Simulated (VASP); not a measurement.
## Si: single point with LDA

Crystal: Si.

```xyz
4
Lattice="0.0000 -2.7008 -2.7008 0.0000 2.7008 -2.7008 5.0235 0.0000 0.0000" Properties=species:S:1:pos:R:3 pbc="T T T"
Si   -0.1228    0.0000   -2.7008
Si    2.6345    0.0000    0.0000
Si    1.2559    1.3504   -1.3504
Si    3.7676   -1.3504   -1.3504
```

This cell differs from its parent crystal: atoms displaced along a vibrational mode, the cell strained.

```
Program             : VASP 6.6.1
Task                : single point
Functional          : LDA
Potentials or basis : VASP PAW LDA potentials, release 64 (Si)
Cutoff              : 520 eV
k mesh              : 10 × 10 × 6
Occupations         : gaussian, width 0.05 eV
Spin                : no spin polarisation
```

The pressure is 8.6 GPa, the largest force is 2.206 eV/Å and the band gap on the k mesh is 0.08 eV (least direct gap 0.08 eV).

Forces in eV/Å, atoms in the order of the input:
```
Si   2.206  0.000  0.000
Si  -2.206  0.000  0.000
Si   0.000  0.000  0.000
Si   0.000  0.000  0.000
```

Stress tensor (GPa, compression positive):
```
10.59  0.00  0.00
 0.00  7.60  0.00
 0.00  0.00  7.60
```

Levels at points of the mesh, in eV from the valence-band top:
| k point | band 5 | band 6 | band 7 | band 8 | band 9 | band 10 | band 11 | band 12 |
| --- | --- | --- | --- | --- | --- | --- | --- | --- |
| (0.00, 0.00, 0.00) | -3.51 | -0.23 | -0.01 | -0.01 | 0.08 | 0.65 | 2.61 | 2.77 |
| (0.50, 0.00, 0.00) | -3.90 | -3.49 | -2.22 | -1.36 | 1.63 | 2.32 | 4.86 | 5.07 |
| (0.50, 0.50, 0.00) | -2.92 | -2.76 | -2.76 | -2.61 | 0.17 | 0.73 | 0.73 | 1.24 |
| (0.00, 0.00, 0.50) | -2.82 | -2.82 | -1.76 | -1.76 | 0.38 | 0.75 | 3.16 | 3.51 |
| (0.50, 0.00, 0.50) | -2.07 | -1.08 | -0.89 | -0.75 | 1.42 | 1.71 | 2.71 | 3.30 |
| (0.50, 0.50, 0.50) | -4.37 | -4.18 | -4.18 | -4.09 | 4.55 | 4.93 | 4.93 | 5.22 |

Run time: 37 s on 1 thread of AMD EPYC 9R45 96-Core Processor (Zen 5) (shared host), peak memory 0.16 GiB.

Caveat: the cell differs from its parent crystal (atoms displaced along a vibrational mode, the cell strained); the cell stands under pressure; forces of over 1 eV/Å act on the atoms, so gaps and moduli don't describe the material at rest. A k mesh can miss the band edges.
